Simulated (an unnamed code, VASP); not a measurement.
## Two plane-wave programs on TiAl

File INCAR:

```
SYSTEM = TiAl
PREC = Accurate
ENCUT = 520
EDIFF = 1E-6
ISMEAR = 0
SIGMA = 0.15
LREAL = .False.
LASPH = .True.
NELM = 80
ALGO = Fast
ISIF = 2
LWAVE = .False.
LCHARG = .True.
LELF = .True.
LVHAR = .True.
NBANDS = 14
```

KPOINTS

```
Automatic mesh
0
Gamma
  14 14 14
  0 0 0
```

The input POSCAR:

```
TiAl
1.0
    2.7804367431      0.0000000000      0.0000000000
    0.0000000000      2.9522614856      0.0000000000
    0.0000000000      0.0000000000      3.1240862282
Ti Al
1 1
Direct
    0.0000000000      0.0000000000      0.0000000000
    0.5000000000      0.5000000000      0.5000000000
```

Input for the unnamed code:

```yaml
crystal:
  lattice:
    - [2.7804367431, 0.0, 0.0]
    - [0.0, 2.9522614856, 0.0]
    - [0.0, 0.0, 3.1240862282]
  atoms:
    - { symbol: Ti, position: [0.0, 0.0, 0.0] }
    - { symbol: Al, position: [0.5, 0.5, 0.5] }
basis:
  ecutwfc: 520.0
kpoints:
  mp_grid: { grid: [14, 14, 14] }
hamiltonian:
  xc: lda
  pseudopotentials: { kind: paw, paw: { folder: soft_1 } }
scf:
  occupations: { method: gaussian, width: 0.15 }
output:
  forces: true
  stress: true
  eigenvalues: true
```

Change from the starting cell: normal strain along x -0.1100, normal strain along y -0.0550.

Alike in both runs: task single point; functional LDA; k mesh 14 × 14 × 14; occupations gaussian, width 0.15 eV; no spin polarisation.

```csv
,VASP,unnamed code
version,VASP 6.6.1,unnamed code
potentials or method,"VASP PAW LDA potentials, release 64 (Ti_sv, Al), cutoff 520 eV","scalar-relativistic, plane waves, PAW"
valence electrons in the cell,15,15
```

The unnamed code gave:

* gap on the k mesh at the Fermi level (eV): none
* pressure (GPa): 30.8
* traceless stress, the component that is largest in VASP (GPa): 4.55

Question: Which values does VASP return?

Answer: gap on the k mesh at the Fermi level (eV): none; pressure (GPa): 31.0; traceless stress, the component that is largest in VASP (GPa): 4.56.

LDA's correlation is that of Perdew and Zunger in VASP and of Perdew and Wang (1992) in the unnamed code. A gap of «none» marks a metal or a gap that the smearing closes. Both programs put the cell under a high pressure, so it lies far from rest at this level.

Time and hardware:

|  | unnamed code | VASP |
| --- | --- | --- |
| wall time | 4.1 s | not given |
| run on | 1 thread | 1 core |
| processor | AMD EPYC 9R45 (Zen 5) | Intel Xeon 6975P-C (Granite Rapids) |
| launch command | `dft run input.yaml --threads 1 --pin off --max-ram 2048MiB --backend cpu --events-out ev --progress --plain --runs-dir out` | `mpirun -np 1 vasp_std > vasp.out` |

Each time is that of a single run on a shared host, so it is rough. A run may also have computed things that aren't shown. The unnamed code was a development build. These times show the scale of the cost.
